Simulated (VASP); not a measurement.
# AgOsC4N4 (P-43m) in VASP: further runs

AgOsC4N4 is run at these levels: PBE; tasks: single point.

All numbers are computed with VASP 6.6.1; they aren't measurements. Logs are shortened: lines on timing, memory, paths and dates and some standing lists are left out, and cuts for length are marked.

### Step 1. The cell of the first run

Symmetry: P-43m, No. 215, cubic system. Conventional cell: a = 5.988 Å, b = 5.988 Å, c = 5.988 Å, α = 90.00°, β = 90.00°, γ = 90.00°. Within 2.8 Å of Ag (site symmetry -43m) lie 4 N at 2.12 Å. Os (site symmetry -43m) has 4 C at 1.90 Å within 2.5 Å. C (site symmetry 3m) has 1 N at 1.17 Å within 1.6 Å. Within 1.6 Å of N (site symmetry 3m) lie 1 C at 1.17 Å.

### Step 2. Single point, PBE, collinear spin

Input file INCAR:

```
PREC = Accurate
ENCUT = 520
EDIFF = 1E-6
ISMEAR = 0
SIGMA = 0.1
LREAL = False
LASPH = True
NELM = 150
ALGO = Normal
ISIF = 2
LWAVE = False
LCHARG = False
ISPIN = 2
MAGMOM = 0 1 0 0 0 0 0 0 0 0
LORBIT = 11
LMAXMIX = 4
GGA = PE
NBANDS = 42
```

Input file KPOINTS:

```
regular mesh
0
Gamma
  4 4 4
```

Input file POSCAR:

```
AgOsC4N4
1.0
    5.9882769900      0.0000000000      0.0000000000
    0.0000000000      5.9882769900      0.0000000000
    0.0000000000      0.0000000000      5.9882769900
Ag Os C N
1 1 4 4
Direct
    0.5000000000      0.5000000000      0.5000000000
    0.0000000000      0.0000000000      0.0000000000
    0.1827998500      0.1827998500      0.1827998500
    0.1827998500      0.8172001500      0.8172001500
    0.8172001500      0.1827998500      0.8172001500
    0.8172001500      0.8172001500      0.1827998500
    0.2956035500      0.2956035500      0.2956035500
    0.2956035500      0.7043964500      0.7043964500
    0.7043964500      0.2956035500      0.7043964500
    0.7043964500      0.7043964500      0.2956035500
```

Potentials or basis: VASP PAW PBE potentials, release 64 (Ag, Os, C, N).

Command:

```sh
> cat potpaw_PBE.64/Ag/POTCAR potpaw_PBE.64/Os/POTCAR potpaw_PBE.64/C/POTCAR potpaw_PBE.64/N/POTCAR > POTCAR
> mpirun -np 1 vasp_std > vasp.out
```

OUTCAR:

```text
PREC = Accurate
   ENCUT = 520
   EDIFF = 1E-6
   ISMEAR = 0
   LREAL = False
   LASPH = True
   NELM = 150
   ISIF = 2
   ISPIN = 2
   LORBIT = 11
   GGA = PE

 ion  position               nearest neighbor table
   1  0.500  0.500  0.500-   7 2.12   8 2.12   9 2.12  10 2.12
   2  0.000  0.000  0.000-   3 1.90   4 1.90   5 1.90   6 1.90
   3  0.183  0.183  0.183-   7 1.17   2 1.90
   4  0.183  0.817  0.817-   8 1.17   2 1.90
   5  0.817  0.183  0.817-   9 1.17   2 1.90
   6  0.817  0.817  0.183-  10 1.17   2 1.90
   7  0.296  0.296  0.296-   3 1.17   1 2.12
   8  0.296  0.704  0.704-   4 1.17   1 2.12
   9  0.704  0.296  0.704-   5 1.17   1 2.12
  10  0.704  0.704  0.296-   6 1.17   1 2.12

  LATTYP: Found a simple cubic cell.
 ALAT       =     5.9882769900

  Lattice vectors:

 A1 = (   5.9882769900,   0.0000000000,   0.0000000000)
 A2 = (   0.0000000000,   5.9882769900,   0.0000000000)
 A3 = (   0.0000000000,   0.0000000000,   5.9882769900)

Analysis of symmetry for initial positions (statically):
=====================================================================
 Subroutine PRICEL returns:
 Original cell was already a primitive cell.

 Routine SETGRP: Setting up the symmetry group for a
 simple cubic supercell.

 Subroutine GETGRP returns: Found 24 space group operations
 (whereof 24 operations were pure point group operations)
 out of a pool of 48 trial point group operations.

The static configuration has the point symmetry T_d .

Analysis of symmetry for dynamics (positions and initial velocities):
=====================================================================
 Subroutine PRICEL returns:
 Original cell was already a primitive cell.

 Routine SETGRP: Setting up the symmetry group for a
 simple cubic supercell.

 Subroutine GETGRP returns: Found 24 space group operations
 (whereof 24 operations were pure point group operations)
 out of a pool of 48 trial point group operations.

The dynamic configuration has the point symmetry T_d .

Analysis of structural, dynamic, and magnetic symmetry:
=====================================================================
 Subroutine PRICEL returns:
 Original cell was already a primitive cell.

 Routine SETGRP: Setting up the symmetry group for a
 simple cubic supercell.

 Subroutine GETGRP returns: Found 24 space group operations
 (whereof 24 operations were pure point group operations)
 out of a pool of 48 trial point group operations.

The overall configuration has the point symmetry T_d .

 Subroutine INISYM returns: Found 24 space group operations
 (whereof 24 operations are pure point group operations),
 and found     1 'primitive' translations

----------------------------------------------------------------------------------------

                                     Primitive cell

  volume of cell :     214.7364

  direct lattice vectors                    reciprocal lattice vectors
     5.988276990  0.000000000  0.000000000     0.166992943  0.000000000  0.000000000
     0.000000000  5.988276990  0.000000000     0.000000000  0.166992943  0.000000000
     0.000000000  0.000000000  5.988276990     0.000000000  0.000000000  0.166992943

  length of vectors
     5.988276990  5.988276990  5.988276990     0.166992943  0.166992943  0.166992943

  position of ions in fractional coordinates (direct lattice)
     0.500000000  0.500000000  0.500000000
     0.000000000  0.000000000  0.000000000
     0.182799850  0.182799850  0.182799850
     0.182799850  0.817200150  0.817200150
     0.817200150  0.182799850  0.817200150
     0.817200150  0.817200150  0.182799850
     0.295603550  0.295603550  0.295603550
     0.295603550  0.704396450  0.704396450
     0.704396450  0.295603550  0.704396450
     0.704396450  0.704396450  0.295603550

  ion indices of the primitive-cell ions
   primitive index   ion index
                 1           1
                 2           2
                 3           3
                 4           4
                 5           5
                 6           6
                 7           7
                 8           8
                 9           9
                10          10

----------------------------------------------------------------------------------------

 KPOINTS: regular mesh

Automatic generation of k-mesh.
 Grid dimensions read from file:
 generate k-points for:    4    4    4

 Generating k-lattice:

  Cartesian coordinates                     Fractional coordinates (reciprocal lattice)
     0.041748236  0.000000000  0.000000000     0.250000000  0.000000000  0.000000000
     0.000000000  0.041748236  0.000000000     0.000000000  0.250000000  0.000000000
     0.000000000  0.000000000  0.041748236     0.000000000  0.000000000  0.250000000

  Length of vectors
     0.041748236  0.041748236  0.041748236

  Shift w.r.t. Gamma in fractional coordinates (k-lattice)
     0.000000000  0.000000000  0.000000000

 Subroutine IBZKPT returns following result:
 ===========================================

 Found     10 irreducible k-points:

 Following reciprocal coordinates:
            Coordinates               Weight
  0.000000  0.000000  0.000000      1.000000
  0.250000  0.000000  0.000000      6.000000
  0.500000  0.000000  0.000000      3.000000
  0.250000  0.250000  0.000000     12.000000
  0.500000  0.250000  0.000000     12.000000
  0.500000  0.500000  0.000000      3.000000
  0.250000  0.250000  0.250000      8.000000
  0.500000  0.250000  0.250000     12.000000
  0.500000  0.500000  0.250000      6.000000
  0.500000  0.500000  0.500000      1.000000
   k-points           NKPTS =     10   k-points in BZ     NKDIM =     10   number of bands    NBANDS=     42
   number of dos      NEDOS =    301   number of ions     NIONS =     10
   total plane-waves  NPLWV = 110592
   dimension x,y,z NGX =    48 NGY =   48 NGZ =   48
   dimension x,y,z NGXF=    96 NGYF=   96 NGZF=   96
   ions per type =               1   1   4   4
   NGX,Y,Z   is equivalent  to a cutoff of  13.33, 13.33, 13.33 a.u.
   NGXF,Y,Z  is equivalent  to a cutoff of  26.65, 26.65, 26.65 a.u.
 SYSTEM =  unknown system
   PREC   = accura    normal or accurate (medium, high low for compatibility)
   ISTART =      0    job   : 0-new  1-cont  2-samecut
   ICHARG =      2    charge: 1-file 2-atom 10-const
   ISPIN  =      2    spin polarized calculation?
   LNONCOLLINEAR =      F non collinear calculations
   LSORBIT =      F    spin-orbit coupling
   LASPH  =      T    aspherical Exc in radial PAW
   ENCUT  =  520.0 eV  38.22 Ry    6.18 a.u.  11.13 11.13 11.13*2*pi/ulx,y,z
   NELM   =    150;   NELMIN=  2; NELMDL= -5     # of ELM steps
   EDIFF  = 0.1E-05   stopping-criterion for ELM
   LREAL  =      F    real-space projection
   EDIFFG = 0.1E-04   stopping-criterion for IOM
   NSW    =      0    number of steps for IOM
   IBRION =     -1    ionic relax: 0-MD 1-quasi-New 2-CG
   NFREE  =      0    steps in history (QN), initial steepest desc. (CG)
   ISIF   =      2    stress and relaxation
   ISYM   =      2    0-nonsym 1-usesym 2-fastsym
   POTIM  = 0.5000    time-step for ionic-motion
   TEBEG  =    0.0;   TEEND  =   0.0 temperature during run
   PSTRESS=    0.0 pullay stress
   NELECT =      55.0000    total number of electrons
   NUPDOWN=      -1.0000    fix difference up-down
   EMIN   =  10.00;   EMAX   =-10.00  energy-range for DOS
   EFERMI =   0.00;   METHOD = LEGACY
   ISMEAR =     0;   SIGMA  =   0.10  broadening in eV -4-tet -1-fermi 0-gaus
   EFERMI_NEDOS =   21; number of points for ismear=-14 and -15
   IALGO  =     38    algorithm
   IMIX   =      4    mixing-type and parameters
     AMIX     =   0.40;   BMIX     =  1.00
     AMIX_MAG =   1.60;   BMIX_MAG =  1.00
  volume/ion in A,a.u.               =      21.47       144.91
  Fermi-wavevector in a.u.,A,eV,Ry     =   1.039666  1.964684 14.706611  1.080905
  Thomas-Fermi vector in A             =   2.174207
   LORBIT       =     11    0 simple, 1 ext, 2 COOP (PROOUT), +10 PAW based schemes
   GGA     = PE    functional components
   LHFCALC =     F    Hartree Fock is set to
   AEXX    =    0.0000 exact exchange contribution
   IVDW    =     0    specifies the selected vdW correction
   LEPSILON=     F    determine dielectric tensor
   LRPA    =     F    only Hartree local field effects (RPA)
 spin polarized calculation
 Gauss-broadening in eV      SIGMA  =   0.10
  energy-cutoff  :      520.00
  volume of cell :      214.74
 maximum number of plane-waves:      5832
 NGX is ok and might be reduce to    48

 number of electron      54.9999996 magnetization       0.9819799

 Free energy of the ion-electron system (eV)
  ---------------------------------------------------
  ext. energy  EPLUGINS =         0.00000000
  ---------------------------------------------------
  free energy    TOTEN  =       -76.80565282 eV

  energy without entropy =      -76.75626949  energy(sigma->0) =      -76.78096115

 E-fermi :  -0.3580     XC(G=0):  -7.2359

 val. band max:       -0.3602885025   @ k =   0.5000   0.2500   0.2500
 cond. band min:      -0.3497978314   @ k =   0.5000   0.5000   0.2500
 fundamental gap:      0.0104906711
 Fermi energy:        -0.3579920769

 spin component 1

 k-point     1 :       0.0000    0.0000    0.0000
  band No.  band energies     occupation
      1     -18.6017      1.00000
      2     -18.5035      1.00000
      3     -18.5035      1.00000
      4     -18.5035      1.00000
      5      -9.6734      1.00000
      6      -8.6580      1.00000
[... 31 lines left out ...]
     38       5.2989      0.00000
     39       5.2989      0.00000
[... 376 lines left out ...]
     38       5.3855      0.00000
     39       5.8257      0.00000
 Fermi energy:        -0.3579920769

 spin component 2

 k-point     1 :       0.0000    0.0000    0.0000
  band No.  band energies     occupation
      1     -18.5269      1.00000
      2     -18.4290      1.00000
      3     -18.4290      1.00000
      4     -18.4290      1.00000
      5      -9.5293      1.00000
      6      -8.5334      1.00000
[... 31 lines left out ...]
     38       5.3958      0.00000
     39       5.3959      0.00000
[... 376 lines left out ...]
     38       5.4777      0.00000
     39       5.8953      0.00000
 [bands above 39 left out]

------------------------ aborting loop because EDIFF is reached ----------------------------------------

  FORCE on cell =-STRESS in cart. coord.  units (eV):
  Direction    XX          YY          ZZ          XY          YZ          ZX
  --------------------------------------------------------------------------------------
  -------------------------------------------------------------------------------------
  Total        7.0450778      7.0450778      7.0450778      0.0000000      0.0000000      0.0000000
  in kB       52.5642815     52.5642815     52.5642815      0.0000000      0.0000000      0.0000000
  external PRESSURE =      52.5642815 kB  Pullay stress =       0.0000000 kB

 VOLUME and BASIS-vectors are now :
 -----------------------------------------------------------------------------
  energy-cutoff  :      520.00
  volume of cell :      214.74
      direct lattice vectors                 reciprocal lattice vectors
     5.988276990  0.000000000  0.000000000     0.166992943  0.000000000  0.000000000
     0.000000000  5.988276990  0.000000000     0.000000000  0.166992943  0.000000000
     0.000000000  0.000000000  5.988276990     0.000000000  0.000000000  0.166992943

 POSITION                                       TOTAL-FORCE (eV/Angst)
 -----------------------------------------------------------------------------------
      2.99414      2.99414      2.99414         0.000000     -0.000000     -0.000000
      0.00000      0.00000      0.00000         0.000000     -0.000000     -0.000000
      1.09466      1.09466      1.09466        -0.186184     -0.186184     -0.186184
      1.09466      4.89362      4.89362        -0.186184      0.186184      0.186184
      4.89362      1.09466      4.89362         0.186184     -0.186184      0.186184
      4.89362      4.89362      1.09466         0.186184      0.186184     -0.186184
      1.77016      1.77016      1.77016         0.558599      0.558599      0.558599
      1.77016      4.21812      4.21812         0.558599     -0.558599     -0.558599
      4.21812      1.77016      4.21812        -0.558599      0.558599     -0.558599
      4.21812      4.21812      1.77016        -0.558599     -0.558599      0.558599
 -----------------------------------------------------------------------------------
    total drift:                                0.000000      0.000000     -0.000000

  FREE ENERGIE OF THE ION-ELECTRON SYSTEM (eV)
  ---------------------------------------------------
  free  energy   TOTEN  =       -76.8056528176 eV

  energy  without entropy=      -76.7562694854  energy(sigma->0) =      -76.78096115

 total charge

# of ion       s       p       d       tot
------------------------------------------
    1        0.302   0.393   9.166   9.860
    2        0.772   0.816   6.336   7.924
    3        0.949   1.708   0.000   2.656
    4        0.949   1.708   0.000   2.656
    5        0.949   1.708   0.000   2.656
    6        0.949   1.708   0.000   2.656
    7        1.311   2.533   0.000   3.845
    8        1.311   2.533   0.000   3.845
    9        1.311   2.533   0.000   3.845
   10        1.311   2.533   0.000   3.845
--------------------------------------------------
tot         10.114  18.172  15.502  43.788

 magnetization (x)

# of ion       s       p       d       tot
------------------------------------------
    1        0.000  -0.000   0.008   0.008
    2        0.005   0.117   0.308   0.430
    3        0.004  -0.002   0.000   0.002
    4        0.004  -0.002   0.000   0.002
    5        0.004  -0.002   0.000   0.002
    6        0.004  -0.002   0.000   0.002
    7        0.003   0.053   0.000   0.057
    8        0.003   0.053   0.000   0.057
    9        0.003   0.053   0.000   0.057
   10        0.003   0.053   0.000   0.057
--------------------------------------------------
tot          0.035   0.324   0.315   0.674
```

Wall time 1.9 min (1 thread of Intel Xeon 6975P-C (Granite Rapids), shared host); peak memory 0.49 GiB.

Results:

```yaml
Free_energy: -76.8057 eV
Pressure: 5.3 GPa
Largest_force: 0.968 eV/Å
Band_gap_on_the_k_mesh: zero (filled and empty bands overlap)
Net_moment: 0.98 μB per cell
Site_moments: Ag +0.01; Os +0.43; C +0.00; N +0.06 μB
Valence_electrons_inside_the_program's_atomic_spheres: Ag 9.86; Os 7.92; C 2.66; N 3.85
```

Forces in eV/Å, atoms in the order of the input:
```
Ag   0.000  0.000  0.000
Os   0.000  0.000  0.000
C   -0.186 -0.186 -0.186
C   -0.186  0.186  0.186
C    0.186 -0.186  0.186
C    0.186  0.186 -0.186
N    0.559  0.559  0.559
N    0.559 -0.559 -0.559
N   -0.559  0.559 -0.559
N   -0.559 -0.559  0.559
```

Levels at points of the mesh, in eV from the Fermi level:
Spin up:
```tsv
k point	band 24	band 25	band 26	band 27	band 28	band 29	band 30	band 31	band 32	band 33
(0.00, 0.00, 0.00)	-1.69	-1.69	-1.52	-1.52	-0.23	-0.23	-0.23	4.51	4.54	4.54
(0.50, 0.00, 0.00)	-1.86	-1.86	-1.85	-1.21	0.04	0.17	0.17	4.16	4.16	4.53
(0.50, 0.50, 0.00)	-1.83	-1.80	-1.80	-1.22	0.08	0.16	0.16	4.20	4.20	4.41
(0.50, 0.50, 0.50)	-1.64	-1.64	-1.44	-1.44	-0.07	-0.07	-0.07	4.44	4.44	4.44
```
Spin down:
| k point | band 25 | band 26 | band 27 | band 28 | band 29 | band 30 |
| --- | --- | --- | --- | --- | --- | --- |
| (0.00, 0.00, 0.00) | -1.67 | -1.40 | -1.40 | 0.06 | 0.06 | 0.06 |
| (0.50, 0.00, 0.00) | -1.81 | -1.69 | -1.13 | 0.33 | 0.44 | 0.44 |
| (0.50, 0.50, 0.00) | -1.75 | -1.67 | -1.14 | 0.38 | 0.44 | 0.44 |
| (0.50, 0.50, 0.50) | -1.62 | -1.31 | -1.31 | 0.23 | 0.23 | 0.23 |

Caveat: the cell stands under pressure; spin-orbit coupling is left out, which moves the levels of the heavy elements.

(Part 1 of 2 ends here.)
